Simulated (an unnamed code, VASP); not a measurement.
## One calculation of C, two programs

```
C
1.0
     7.39800    0.00000    0.00000
    -3.69900    6.40686    0.00000
     0.00000    0.00000   11.00000
C
19
Direct
  0.99436 0.99987 0.08398
  0.21695 0.11087 0.08861
  0.99527 0.33268 0.08216
  0.21718 0.44302 0.08220
  0.99551 0.66485 0.08853
  0.21810 0.77586 0.08394
  0.32911 0.99843 0.08831
  0.54867 0.10512 0.09106
  0.32367 0.33045 0.09158
  0.54637 0.44817 0.11989
  0.32804 0.66598 0.08315
  0.55103 0.77691 0.08173
  0.66135 0.99879 0.08171
  0.88440 0.10973 0.08313
  0.66613 0.32755 0.11980
  0.88881 0.44528 0.09147
  0.66377 0.67060 0.09115
  0.88332 0.77727 0.08835
  0.60646 0.38793 0.23928
```

Alike in both runs: functional PBE; k mesh 2 × 2 × 1; occupations fermi-dirac, width 0.02 eV; collinear spin.

The unnamed code relaxed the structure, and its values are those at the end. VASP's run is a single point on that final structure, the one shown.

```csv
,VASP,unnamed code
version,VASP 6.6.1,unnamed code
potentials or method,"VASP PAW PBE potentials, release 64 (C)","scalar-relativistic, plane waves, PAW"
plane-wave cutoff (eV),520,420
valence electrons in the cell,76,76
```

|  | VASP | unnamed code | unnamed code less VASP |
| --- | --- | --- | --- |
| rms of the force components (eV/Å) | 0.015 | 0.008 | -0.0078 |
| net moment per atom (μB) | 0.03 | 0.03 | 0.000 |
| size of the moment on the site where the two differ most (μB) | 0.17 | 0.14 | -0.040 |

Site moments also hang on the region over which each program counts them. With one functional, cell and mesh, what is left measures potentials, basis and numerics.

The k mesh is coarse, so the values compare programs but aren't converged.

How long it took:

|  | unnamed code | VASP |
| --- | --- | --- |
| wall time | 116 s | not given |
| run on | 2 threads | 1 core |
| processor | Intel Xeon Platinum 8581C (Emerald Rapids) | Intel Xeon Platinum 8259CL (Skylake/Cascade Lake) |
| launch command | `dft run input.yaml --threads 2 --pin off --max-ram 5120MiB --backend cpu --events-out ev --progress --plain --runs-dir out` | `mpirun -np 1 vasp_std > vasp.out` |

Each time is that of a single run on a shared host, so it is rough. The unnamed code's time covers its whole relaxation, of 18 steps. The unnamed code was a development build. These times show the scale of the cost.
